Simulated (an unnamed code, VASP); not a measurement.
## Pt in VASP and in the unnamed code

```
Pt
1.0
     1.57941   -5.01021    0.00000
     1.57941    5.01021    0.00000
     0.00000    0.00000    4.17995
Pt
4
Direct
  0.09800 0.90200 0.91000
  0.59800 0.40200 0.59000
  0.90200 0.09800 0.09000
  0.40200 0.59800 0.41000
```

Alike in both runs: task relaxation of cell and atoms; functional PBEsol; k mesh 6 × 6 × 4; occupations gaussian, width 0.1 eV; no spin polarisation.

|  | VASP | unnamed code |
| --- | --- | --- |
| version | VASP 6.6.1 | unnamed code |
| potentials or method | VASP PAW PBE potentials, release 64 (Pt) | scalar-relativistic, plane waves, PAW |
| plane-wave cutoff (eV) | 500 | 420 |
| valence electrons in the cell | 40 | 72 |

VASP gave:

| Quantity | Value |
| --- | --- |
| gap on the k mesh at the Fermi level, each at its own relaxed structure (eV) | none |
| relaxed volume (Å³/atom) | 15.62 |
| relaxed length of the cell vector where the two differ most in proportion (Å) | 5.127 |

**Question.** Estimate the unnamed code's values.

**Answer.** gap on the k mesh at the Fermi level, each at its own relaxed structure (eV): none; relaxed volume (Å³/atom): 15.63; relaxed length of the cell vector where the two differ most in proportion (Å): 5.131.

VASP's potentials were made for PBE, not for PBEsol. A gap of «none» marks a metal or a gap that the smearing closes. VASP's potentials hold 40 valence electrons a cell and the unnamed code's 72, so a difference there can come from the potentials and not from the codes.

The k mesh is coarse, so the values compare programs but aren't converged. Neither program's run includes spin-orbit coupling. Noted on VASP's run: too few bands were computed for a metal, which touches its energy and stress.
